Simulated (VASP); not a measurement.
Wanted: the native input for a VASP 6.6.1 run.

| Property | Result |
| --- | --- |
| Task | single point |
| Functional | PBEsol |
| Dispersion | D3(BJ) |
| Potentials or basis | VASP PAW PBE potentials, release 64 (P) |
| Cutoff | 520 eV |
| k mesh | 14 × 14 × 12 |
| Occupations | gaussian, width 0.1 eV |
| Spin | no spin polarisation |
| Dipole correction | no |
| Further INCAR settings | ALGO = Normal; EDIFF = 1e-06; NBANDS = 18 |

The structure of P lies in POSCAR:

```
P
1.0
    1.6798897496     -4.8703966446      0.0000000000
    1.6798897496      4.8703966446      0.0000000000
    0.0000000000      0.0000000000      3.7158179917
P
4
Direct
    0.1130464401      0.8869535599      0.9482551590
    0.6130464401      0.3869535599      0.5517448410
    0.8869535599      0.1130464401      0.0517448410
    0.3869535599      0.6130464401      0.4482551590
```

These files were run (other wordings do the same):

INCAR

```
  ALGO = Normal
  EDIFF = 1E-6
  ENCUT = 520
  GGA = PS
  ISIF = 2
  ISMEAR = 0
  IVDW = 12
  LASPH = T
  LCHARG = F
  LREAL = F
  LWAVE = F
  NBANDS = 18
  NELM = 100
  PREC = Accurate
  SIGMA = 0.1
```

KPOINTS

```
k-points
0
Gamma
  14 14 12
```

Potentials or basis: VASP PAW PBE potentials, release 64 (P).

Command:

```console
$ cat potpaw_PBE.64/P/POTCAR > POTCAR
$ mpirun -np 1 vasp_std > vasp.out
```

It gave:

The pressure is 2.0 GPa, the largest force is 0.044 eV/Å and the band gap on the k mesh is zero (bands 10 and 11 overlap by 1.04 eV). The dispersion energy per atom is -0.372 eV.

Caveat: the PAW data sets were made with another functional, which shifts forces and pressure a little.

Wall time 3.9 min on 1 thread of AMD EPYC 9R45 (Zen 5) (shared host), peak memory 0.39 GiB.
